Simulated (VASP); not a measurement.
Set up this calculation in VASP 6.6.1, as the native input.

* Task: single point
* Functional: PBEsol
* Potentials or basis: VASP PAW PBE potentials, release 64 (Cl, Ni)
* Cutoff: 520 eV
* k mesh: 3 × 3 × 5
* Occupations: fermi-dirac, width 0.1 eV
* Spin: no spin polarisation
* Dipole correction: no
* Further INCAR settings: ALGO = Normal; EDIFF = 1e-06; NBANDS = 27

The structure of NiCl4 lies in POSCAR:

```
NiCl4
1.0
    3.9683770000      4.1670710000      0.0000000000
    3.9683770000     -4.1670710000      0.0000000000
    0.0000000000      0.0000000000     -3.5634810000
Cl Ni
4 1
Direct
    0.1894000000      0.8106000000      0.5000000000
    0.8106000000      0.1894000000      0.5000000000
    0.2852000000      0.2852000000      0.0000000000
    0.7148000000      0.7148000000      0.0000000000
    0.0000000000      0.0000000000      0.0000000000
```

The input as run:

INCAR

```
SYSTEM = NiCl4
ALGO     = Normal         ! electronic algorithm
EDIFF    = 1E-6           ! SCF threshold, eV
ENCUT    = 520            ! plane-wave cutoff, eV
GGA      = PS             ! functional
ISIF     = 2              ! what is computed and relaxed
ISMEAR   = -1             ! smearing method
LASPH    = .True.         ! aspherical terms in the spheres
LCHARG   = .False.        ! write CHGCAR
LREAL    = .False.        ! projectors in reciprocal space
LWAVE    = .False.        ! write WAVECAR
NBANDS   = 27             ! bands
NELM     = 100            ! most SCF steps
PREC     = Accurate       ! precision mode
SIGMA    = 0.1            ! smearing width, eV
```

KPOINTS

```
k-points
0
Gamma
  3 3 5
  0 0 0
```

Potentials or basis: VASP PAW PBE potentials, release 64 (Cl, Ni).

Launch:

```console
$ cat potpaw_PBE.64/Cl/POTCAR potpaw_PBE.64/Ni/POTCAR > POTCAR
$ mpirun -np 1 vasp_std > vasp.out
```

It gave:

```yaml
Pressure: -6.4 GPa
Largest_force: 0.923 eV/Å
Band_gap_on_the_k_mesh: zero (bands 19 and 20 overlap by 0.08 eV)
```

Caveat: the k points lie up to 0.36 Å⁻¹ apart; the PAW data sets were made with another functional, which shifts forces and pressure a little; the run has no spin polarisation; semilocal functionals often make such compounds metallic where correlation or magnetic order opens a gap, which also shifts bond lengths.

Run time: 100 s on 1 thread of Intel Xeon 8259CL (shared host), peak memory 0.24 GiB.
